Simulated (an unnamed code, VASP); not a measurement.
One calculation of FeSi, two programs

INCAR

```
PREC = Accurate
ENCUT = 520
EDIFF = 1E-6
ISMEAR = 0
SIGMA = 0.01
LREAL = False
LASPH = True
NELM = 80
ALGO = Normal
ISIF = 2
LWAVE = False
LCHARG = False
GGA = PE
IBRION = 2
NSW = 50
EDIFFG = -0.01
```

Contents of KPOINTS:

```
Automatic mesh
0
Gamma
  8 8 8
```

The input POSCAR:

```
FeSi
1.0
    4.3101064086      0.0000000000      0.0000000000
    0.0000000000      4.3101064086      0.0000000000
    0.0000000000      0.0000000000      4.3101064086
Fe Si
4 4
Direct
    0.1385397565      0.1385397565      0.1385397565
    0.3614602435      0.8614602435      0.6385397565
    0.6385397565      0.3614602435      0.8614602435
    0.8614602435      0.6385397565      0.3614602435
    0.8418717774      0.8418717774      0.8418717774
    0.6581282226      0.1581282226      0.3418717774
    0.3418717774      0.6581282226      0.1581282226
    0.1581282226      0.3418717774      0.6581282226
```

Input for the unnamed code:

```yaml
crystal:
  lattice:
    - [4.3101064086, 0.0, 0.0]
    - [0.0, 4.3101064086, 0.0]
    - [0.0, 0.0, 4.3101064086]
  atoms:
    - { symbol: Fe, position: [0.1385397565, 0.1385397565, 0.1385397565] }
    - { symbol: Fe, position: [0.3614602435, 0.8614602435, 0.6385397565] }
    - { symbol: Fe, position: [0.6385397565, 0.3614602435, 0.8614602435] }
    - { symbol: Fe, position: [0.8614602435, 0.6385397565, 0.3614602435] }
    - { symbol: Si, position: [0.8418717774, 0.8418717774, 0.8418717774] }
    - { symbol: Si, position: [0.6581282226, 0.1581282226, 0.3418717774] }
    - { symbol: Si, position: [0.3418717774, 0.6581282226, 0.1581282226] }
    - { symbol: Si, position: [0.1581282226, 0.3418717774, 0.6581282226] }
basis: {}
kpoints:
  mp_grid: { grid: [8, 8, 8] }
hamiltonian:
  xc: pbe
  pseudopotentials: { kind: all_electron, lapw: {} }
scf:
  occupations: { method: gaussian, width: 0.01 }
output:
  forces: true
  stress: true
  eigenvalues: true
relax:
  adjacent_minimum: "off"
  f_tol: 0.01
  max_steps: 30
```

Alike in both runs: task relaxation of the atoms; functional PBE; k mesh 8 × 8 × 8; occupations gaussian, width 0.01 eV; no spin polarisation.

```csv
,VASP,unnamed code
version,VASP 6.6.1,unnamed code
potentials or method,"VASP PAW PBE potentials, release 64 (Fe, Si), cutoff 520 eV","scalar-relativistic, all-electron LAPW"
```

|  | VASP | unnamed code | unnamed code less VASP |
| --- | --- | --- | --- |
| gap on the k mesh at the Fermi level, each at its own relaxed structure (eV) | 0.15 | 0.16 | +0.009 |

The unnamed code ran all-electron here, and VASP with PAW potentials.

Time and hardware:

- unnamed code: 176 s of wall time on 4 threads of an Arm Neoverse V2, started by `dft run input.yaml --threads 4 --pin off --max-ram 10240MiB --backend cpu --events-out ev --progress --plain --runs-dir out`.

Each time is that of a single run on a host shared with other jobs, which can slow it. The unnamed code's time covers its whole relaxation, of 4 steps. The unnamed code was a development build.
